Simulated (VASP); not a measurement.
Here is a VASP 6.6.1 calculation.

File INCAR:

```
SYSTEM = BaTiO3
ALGO = Normal ; EDIFF = 1E-6
ENCUT = 1340 ; GGA = PE
GGA_COMPAT = .False. ; ISIF = 2
ISMEAR = 0 ; LASPH = .True.
LCHARG = .False. ; LREAL = .False.
LWAVE = .False. ; NBANDS = 28
NELM = 120 ; PREC = Accurate
SIGMA = 0.05
```

File KPOINTS:

```
k-points
0
Gamma
  8 8 8
  0 0 0
```

POSCAR

```
BaTiO3
1.0
    4.0192318615      0.0000000000      0.0000000000
    0.0000000000      4.0192318615      0.0000000000
    0.0000000000      0.0000000000      4.1800525732
Ba Ti O
1 1 3
Direct
    0.0000000000      0.0000000000      0.0000000000
    0.5000000000      0.5000000000      0.5000000000
    0.5000000000      0.5000000000      0.0000000000
    0.5000000000      0.0000000000      0.5000000000
    0.0000000000      0.5000000000      0.5000000000
```

Potentials or basis: VASP PAW PBE potentials, release 64 (Ba_sv, Ti_sv, O_h).

Command:

```console
$ cat potpaw_PBE.64/Ba_sv/POTCAR potpaw_PBE.64/Ti_sv/POTCAR potpaw_PBE.64/O_h/POTCAR > POTCAR
$ mpirun -np 1 vasp_std > vasp.out
```

Predict the pressure.

-4.3 GPa.

What does it give for the band gap on the k mesh?

1.58 eV (least direct gap 1.80 eV).

Stress tensor (GPa, compression positive):
```
-2.38  0.00  0.00
 0.00 -2.38  0.00
 0.00  0.00 -8.01
```

Caveat: the cell differs from its parent crystal (strain +0.000 along x and y, +0.040 along z); the stress differs along the axes, from -8 to -2 GPa; spin-orbit coupling is left out, which moves the levels of the heavy elements. A k mesh can miss the band edges.

Cost: the PBE single point behind this (5 atoms in its input) needed 5.8 min of wall time on one MPI rank of Intel Xeon 6975P-C (Granite Rapids). The host was shared with other jobs, which can slow a run.
